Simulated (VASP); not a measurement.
Wanted: the native input for a VASP 6.6.1 run.

```yaml
Task: single point
Functional: PBEsol
Potentials_or_basis: VASP PAW PBE potentials, release 64 (Bi_d, Te)
Cutoff: 500 eV
k_mesh: 18 × 18 × 18
Occupations: gaussian, width 0.15 eV
Spin: no spin polarisation
Dipole_correction: no
Further_INCAR_settings: ALGO = Normal; EDIFF = 1e-06; NBANDS = 18
```

The structure of BiTe lies in POSCAR:

```
BiTe
1.0
    2.4321170278      1.4041834207      3.1093293297
   -2.4321170278      1.4041834207      3.1093293297
    0.0000000000     -2.8083668414      3.1093293297
Bi Te
1 1
Direct
    0.5000000000      0.5000000000      0.5000000000
    0.0000000000      0.0000000000      0.0000000000
```

The input as run:

INCAR

```
SYSTEM = BiTe
PREC = Accurate
ENCUT = 500
EDIFF = 1E-6
ISMEAR = 0
SIGMA = 0.15
LREAL = .FALSE.
LASPH = .TRUE.
NELM = 120
ALGO = Normal
ISIF = 2
LWAVE = .FALSE.
LCHARG = .FALSE.
GGA = PS
NBANDS = 18
GGA_COMPAT = .FALSE.
```

KPOINTS

```
Automatic mesh
0
G
  18 18 18
  0 0 0
```

Potentials or basis: VASP PAW PBE potentials, release 64 (Bi_d, Te).

Command:

```console
$ cat potpaw_PBE.64/Bi_d/POTCAR potpaw_PBE.64/Te/POTCAR > POTCAR
$ mpirun -np 1 vasp_std > vasp.out
```

Results of the run:

```
Pressure               : -0.5 GPa
Band gap on the k mesh : zero (an odd number of electrons rules out a gap without spin polarisation)
```

Caveat: the PAW data sets were made with another functional, which shifts forces and pressure a little; spin-orbit coupling is left out, which moves the levels of the heavy elements; an odd number of electrons without spin polarisation forces a metal; a magnetic or distorted state may lie lower.

Wall time 4.5 min on 1 thread of Oxide Virtual Turin-like Processor (shared host), peak memory 0.64 GiB.
